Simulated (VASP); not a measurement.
# GaSb (I-4m2) in VASP: a series of runs, part 2 of 2

VASP 6.6.1. Earlier steps stand in the parts before.

**3. Single point, PBE**

INCAR reads:

```
ALGO = Normal ; EDIFF = 1E-6
ENCUT = 500 ; GGA = PE
GGA_COMPAT = False ; ISIF = 2
ISMEAR = 0 ; LASPH = True
LCHARG = True ; LELF = True
LREAL = False ; LVHAR = True
LWAVE = False ; NBANDS = 16
NELM = 120 ; PREC = Accurate
SIGMA = 0.01
```

KPOINTS reads:

```
k-points
0
Gamma
  10 10 10
```

POSCAR reads:

```
GaSb
1.0
    0.0000000000      3.0757123652      3.1335752314
    3.0757123652      0.0000000000      3.1335752314
    3.0757123652      3.0757123652      0.0000000000
Ga Sb
1 1
Direct
    0.0000000000      0.0000000000      0.0000000000
    0.2500000000      0.2500000000      0.2500000000
```

Potentials or basis: VASP PAW PBE potentials, release 64 (Ga_d, Sb).

Run with:

```sh
$ cat potpaw_PBE.64/Ga_d/POTCAR potpaw_PBE.64/Sb/POTCAR > POTCAR
$ mpirun -np 1 vasp_std > vasp.out
```

OUTCAR:

```text
EDIFF = 1E-6
   ENCUT = 500
   GGA = PE
   ISIF = 2
   ISMEAR = 0
   LASPH = True
   LREAL = False
   NELM = 120
   PREC = Accurate

 ion  position               nearest neighbor table
   1  0.000  0.000  0.000-   2 2.68   2 2.68   2 2.68   2 2.68
   2  0.250  0.250  0.250-   1 2.68   1 2.68   1 2.68   1 2.68

  LATTYP: Found a body centered tetragonal cell.
 ALAT       =     4.3497141408
 C/A-ratio  =     1.4408189274

  Lattice vectors:

 A1 = (  -3.0757123652,   0.0000000000,   3.1335752314)
 A2 = (   3.0757123652,   0.0000000000,   3.1335752314)
 A3 = (   0.0000000000,   3.0757123652,  -3.1335752314)

Analysis of symmetry for initial positions (statically):
=====================================================================
 Subroutine PRICEL returns:
 Original cell was already a primitive cell.

 Routine SETGRP: Setting up the symmetry group for a
 body centered tetragonal supercell.

 Subroutine GETGRP returns: Found  8 space group operations
 (whereof  8 operations were pure point group operations)
 out of a pool of 16 trial point group operations.

The static configuration has the point symmetry D_2d.

Analysis of symmetry for dynamics (positions and initial velocities):
[... 161 lines left out ...]
 val. band max:        4.5543316846   @ k =   0.0000   0.0000   0.0000
 cond. band min:       4.5543318451   @ k =   0.0000   0.0000   0.0000
 fundamental gap:      0.0000001605
 Fermi energy:         4.5543317646

 k-point     1 :       0.0000    0.0000    0.0000
  band No.  band energies     occupation
      1     -10.4510      2.00000
      2     -10.4484      2.00000
      3     -10.4484      2.00000
      4     -10.4060      2.00000
      5     -10.4035      2.00000
      6      -6.7192      2.00000
[... 433 lines left out ...]
      3     -10.4319      2.00000
      4     -10.4101      2.00000
      5     -10.4036      2.00000
      6      -5.2146      2.00000
[... 8 lines left out ...]
     15      14.7176      0.00000
     16      14.7947      0.00000

 [... further k-points ...]

------------------------ aborting loop because EDIFF is reached ----------------------------------------

  FORCE on cell =-STRESS in cart. coord.  units (eV):
  Direction    XX          YY          ZZ          XY          YZ          ZX
  --------------------------------------------------------------------------------------
  -------------------------------------------------------------------------------------
  Total        0.3161394      0.3161394      0.0194857      0.0000000      0.0000000     -0.0000000
  in kB        8.5433387      8.5433387      0.5265808      0.0000000      0.0000000     -0.0000000
  external PRESSURE =       5.8710861 kB  Pullay stress =       0.0000000 kB

 VOLUME and BASIS-vectors are now :
 -----------------------------------------------------------------------------
  energy-cutoff  :      500.00
  volume of cell :       59.29
      direct lattice vectors                 reciprocal lattice vectors
     0.000000000  3.075712365  3.133575231    -0.162563966  0.162563966  0.159562150
     3.075712365  0.000000000  3.133575231     0.162563966 -0.162563966  0.159562150
     3.075712365  3.075712365  0.000000000     0.162563966  0.162563966 -0.159562150

 POSITION                                       TOTAL-FORCE (eV/Angst)
 -----------------------------------------------------------------------------------
      0.00000      0.00000      0.00000         0.000000      0.000000      0.000000
      1.53786      1.53786      1.56679        -0.000000     -0.000000     -0.000000
 -----------------------------------------------------------------------------------
    total drift:                                0.000001      0.000001     -0.000000

  FREE ENERGIE OF THE ION-ELECTRON SYSTEM (eV)
  ---------------------------------------------------
  free  energy   TOTEN  =        -7.3682180971 eV

  energy  without entropy=       -7.3682068133  energy(sigma->0) =       -7.36821246
```

OSZICAR:

```text
N       E                     dE             d eps       ncg     rms          rms(c)
DAV:   1     0.804601360934E+02    0.80460E+02   -0.84441E+03  3296   0.134E+03
DAV:   2    -0.115712042016E+01   -0.81617E+02   -0.78532E+02  3784   0.288E+02
DAV:   3    -0.730908418699E+01   -0.61520E+01   -0.61331E+01  3872   0.642E+01
DAV:   4    -0.741511183388E+01   -0.10603E+00   -0.10601E+00  4232   0.949E+00
DAV:   5    -0.741761816939E+01   -0.25063E-02   -0.25063E-02  4088   0.128E+00    0.304E+00
DAV:   6    -0.737796645167E+01    0.39652E-01   -0.61168E-02  4680   0.377E+00    0.181E+00
DAV:   7    -0.736672520237E+01    0.11241E-01   -0.35278E-02  3848   0.151E+00    0.339E-01
DAV:   8    -0.736767893879E+01   -0.95374E-03   -0.42621E-03  4352   0.736E-01    0.753E-02
DAV:   9    -0.736815640989E+01   -0.47747E-03   -0.64371E-04  3832   0.199E-01    0.309E-02
DAV:  10    -0.736820088687E+01   -0.44477E-04   -0.47459E-05  4256   0.408E-02    0.858E-03
DAV:  11    -0.736821711717E+01   -0.16230E-04   -0.23231E-05  3752   0.327E-02    0.587E-03
DAV:  12    -0.736821809712E+01   -0.97995E-06   -0.16582E-06  4224   0.822E-03
   1 F= -.73682181E+01 E0= -.73682125E+01  d E =-.112838E-04
```

stdout:

```text
POSCAR found type information on POSCAR GaSb
 POSCAR found :  2 types and       2 ions
 scaLAPACK will be used
 LDA part: xc-table for (Slater+PW92), standard interpolation
 POSCAR, INCAR and KPOINTS ok, starting setup
 FFT: planning ... GRIDC
 FFT: planning ... GRID_SOFT
 FFT: planning ... GRID
 WAVECAR not read
 entering main loop
```

Wall time 71 s (1 thread of Intel Xeon 8481C, shared host); peak memory 0.24 GiB.

What came out:

```
Free energy            : -7.3682 eV
Pressure               : 0.6 GPa
Band gap on the k mesh : zero (filled and empty bands touch)
```

Levels at points of the mesh, in eV from the Fermi level:
| k point | band 7 | band 8 | band 9 | band 10 | band 11 | band 12 |
| --- | --- | --- | --- | --- | --- | --- |
| (0.00, 0.00, 0.00) | -0.25 | -0.11 | 0.00 | 0.00 | 2.73 | 2.73 |
| (0.50, 0.00, 0.00) | -6.23 | -1.20 | -1.07 | 0.29 | 3.67 | 3.76 |
| (0.50, 0.50, 0.00) | -6.74 | -2.42 | -2.42 | 1.00 | 1.36 | 8.41 |
| (0.50, 0.00, 0.50) | -6.66 | -2.53 | -2.52 | 0.86 | 1.25 | 8.40 |

Caveat: semilocal functionals underestimate gaps, and a narrow one can read as zero; spin-orbit coupling is left out, which moves the levels of the heavy elements.

**4. Single point, PBE**

INCAR reads:

```
SYSTEM = GaSb
PREC = Accurate
ENCUT = 500
EDIFF = 1E-6
ISMEAR = 0
SIGMA = 0.01
LREAL = .FALSE.
LASPH = .TRUE.
NELM = 120
ALGO = Normal
ISIF = 2
LWAVE = .FALSE.
LCHARG = .FALSE.
GGA = PE
NBANDS = 16
GGA_COMPAT = .FALSE.
```

KPOINTS reads:

```
Automatic mesh
0
G
  10 10 10
  0 0 0
```

POSCAR is that of step 3.

Potentials or basis: VASP PAW PBE potentials, release 64 (Ga_d, Sb).

Run with:

```sh
$ cat potpaw_PBE.64/Ga_d/POTCAR potpaw_PBE.64/Sb/POTCAR > POTCAR
$ mpirun -np 1 vasp_std > vasp.out
```

OUTCAR:

```text
SYSTEM = GaSb
   PREC = Accurate
   ENCUT = 500
   EDIFF = 1E-6
   ISMEAR = 0
   LREAL = .FALSE.
   LASPH = .TRUE.
   NELM = 120
   ISIF = 2
   GGA = PE

 ion  position               nearest neighbor table
   1  0.000  0.000  0.000-   2 2.68   2 2.68   2 2.68   2 2.68
   2  0.250  0.250  0.250-   1 2.68   1 2.68   1 2.68   1 2.68

  LATTYP: Found a body centered tetragonal cell.
 ALAT       =     4.3497141408
 C/A-ratio  =     1.4408189274

  Lattice vectors:

[... 644 lines left out ...]

  FORCE on cell =-STRESS in cart. coord.  units (eV):
  Direction    XX          YY          ZZ          XY          YZ          ZX
  --------------------------------------------------------------------------------------
  -------------------------------------------------------------------------------------
  Total        0.3161394      0.3161394      0.0194857      0.0000000      0.0000000     -0.0000000
  in kB        8.5433387      8.5433387      0.5265808      0.0000000      0.0000000     -0.0000000
  external PRESSURE =       5.8710861 kB  Pullay stress =       0.0000000 kB

 VOLUME and BASIS-vectors are now :
 -----------------------------------------------------------------------------
  energy-cutoff  :      500.00
  volume of cell :       59.29
      direct lattice vectors                 reciprocal lattice vectors
     0.000000000  3.075712365  3.133575231    -0.162563966  0.162563966  0.159562150
     3.075712365  0.000000000  3.133575231     0.162563966 -0.162563966  0.159562150
     3.075712365  3.075712365  0.000000000     0.162563966  0.162563966 -0.159562150

 POSITION                                       TOTAL-FORCE (eV/Angst)
 -----------------------------------------------------------------------------------
      0.00000      0.00000      0.00000         0.000000      0.000000      0.000000
      1.53786      1.53786      1.56679        -0.000000     -0.000000     -0.000000
 -----------------------------------------------------------------------------------
    total drift:                                0.000001      0.000001     -0.000000

  FREE ENERGIE OF THE ION-ELECTRON SYSTEM (eV)
  ---------------------------------------------------
  free  energy   TOTEN  =        -7.3682180971 eV

  energy  without entropy=       -7.3682068133  energy(sigma->0) =       -7.36821246
```

OSZICAR:

```text
N       E                     dE             d eps       ncg     rms          rms(c)
DAV:   1     0.804601360934E+02    0.80460E+02   -0.84441E+03  3296   0.134E+03
DAV:   2    -0.115712042016E+01   -0.81617E+02   -0.78532E+02  3784   0.288E+02
DAV:   3    -0.730908418699E+01   -0.61520E+01   -0.61331E+01  3872   0.642E+01
DAV:   4    -0.741511183388E+01   -0.10603E+00   -0.10601E+00  4232   0.949E+00
DAV:   5    -0.741761816939E+01   -0.25063E-02   -0.25063E-02  4088   0.128E+00    0.304E+00
DAV:   6    -0.737796645167E+01    0.39652E-01   -0.61168E-02  4680   0.377E+00    0.181E+00
DAV:   7    -0.736672520237E+01    0.11241E-01   -0.35278E-02  3848   0.151E+00    0.339E-01
DAV:   8    -0.736767893879E+01   -0.95374E-03   -0.42621E-03  4352   0.736E-01    0.753E-02
DAV:   9    -0.736815640989E+01   -0.47747E-03   -0.64371E-04  3832   0.199E-01    0.309E-02
DAV:  10    -0.736820088687E+01   -0.44477E-04   -0.47459E-05  4256   0.408E-02    0.858E-03
DAV:  11    -0.736821711717E+01   -0.16230E-04   -0.23231E-05  3752   0.327E-02    0.587E-03
DAV:  12    -0.736821809712E+01   -0.97995E-06   -0.16582E-06  4224   0.822E-03
   1 F= -.73682181E+01 E0= -.73682125E+01  d E =-.112838E-04
```

stdout:

```text
POSCAR found type information on POSCAR GaSb
 POSCAR found :  2 types and       2 ions
 scaLAPACK will be used
 LDA part: xc-table for (Slater+PW92), standard interpolation
 POSCAR, INCAR and KPOINTS ok, starting setup
 FFT: planning ... GRIDC
 FFT: planning ... GRID_SOFT
 FFT: planning ... GRID
 WAVECAR not read
 entering main loop
```

It took 65 s on 1 thread of Intel Xeon 8481C, shared host; peak memory 0.24 GiB.

Results:

```yaml
Free_energy: -7.3682 eV
Pressure: 0.6 GPa
Band_gap_on_the_k_mesh: zero (filled and empty bands touch)
```

Levels at points of the mesh, in eV from the Fermi level:
```csv
k point,band 5,band 6,band 7,band 8,band 9,band 10,band 11,band 12,band 13,band 14
"(0.00, 0.00, 0.00)",-14.96,-11.27,-0.25,-0.11,0.00,0.00,2.73,2.73,2.79,5.74
"(0.50, 0.00, 0.00)",-14.96,-9.74,-6.23,-1.20,-1.07,0.29,3.67,3.76,6.45,9.08
"(0.50, 0.50, 0.00)",-14.96,-9.00,-6.74,-2.42,-2.42,1.00,1.36,8.41,8.41,9.69
"(0.50, 0.00, 0.50)",-14.95,-8.94,-6.66,-2.53,-2.52,0.86,1.25,8.40,8.42,9.73
```

Caveat: semilocal functionals underestimate gaps, and a narrow one can read as zero; spin-orbit coupling is left out, which moves the levels of the heavy elements.

The gap in the log of VASP goes by the Fermi energy; the results here count the filled bands.